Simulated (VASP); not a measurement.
**ZrBr: single point with LDA**

Crystal: ZrBr.

```
CELL_PARAMETERS angstrom
1.72788 0.99759 9.23054
-1.72788 0.99759 9.23054
0.00000 -1.99518 9.23054
ATOMIC_POSITIONS crystal
Zr 0.20920 0.20920 0.20920
Zr 0.79080 0.79080 0.79080
Br 0.39170 0.39170 0.39170
Br 0.60830 0.60830 0.60830
```

```json
{"Program": "VASP 6.6.1", "Task": "single point", "Functional": "LDA", "Potentials or basis": "VASP PAW LDA potentials, release 64 (Zr_sv, Br)", "Cutoff": "520 eV", "k mesh": "10 × 10 × 10", "Occupations": "fermi-dirac, width 0.02 eV", "Spin": "no spin polarisation"}
```

The pressure is 0.2 GPa and the largest force is 0.496 eV/Å. The band gap on the k mesh is zero (bands 19 and 20 overlap by 0.30 eV).

Forces in eV/Å, atoms in the order of the input:
```
Zr   0.000  0.000 -0.496
Zr   0.000  0.000  0.496
Br   0.000  0.000 -0.273
Br   0.000  0.000  0.273
```

Stress tensor (GPa, compression positive):
```
0.05 0.00 0.00
0.00 0.05 0.00
0.00 0.00 0.55
```

Levels at points of the mesh, in eV from the Fermi level:
```csv
k point,band 15,band 16,band 17,band 18,band 19,band 20,band 21,band 22,band 23,band 24
"(0.00, 0.00, 0.00)",-3.54,-3.54,-2.55,-1.41,0.29,0.29,0.61,0.99,0.99,1.69
"(0.50, 0.00, 0.00)",-4.45,-4.39,-2.12,-1.21,-1.09,-0.01,1.12,2.99,3.38,3.46
"(0.50, 0.50, 0.00)",-4.55,-4.28,-2.29,-1.07,-0.93,0.00,1.02,3.16,3.31,3.38
"(0.50, 0.50, 0.50)",-3.62,-3.62,-1.93,-1.80,0.26,0.26,0.63,1.03,1.03,1.69
```

It took 62 min on 1 thread of AMD EPYC 9755 128-Core Processor, with other jobs on the host, peak memory 0.63 GiB.
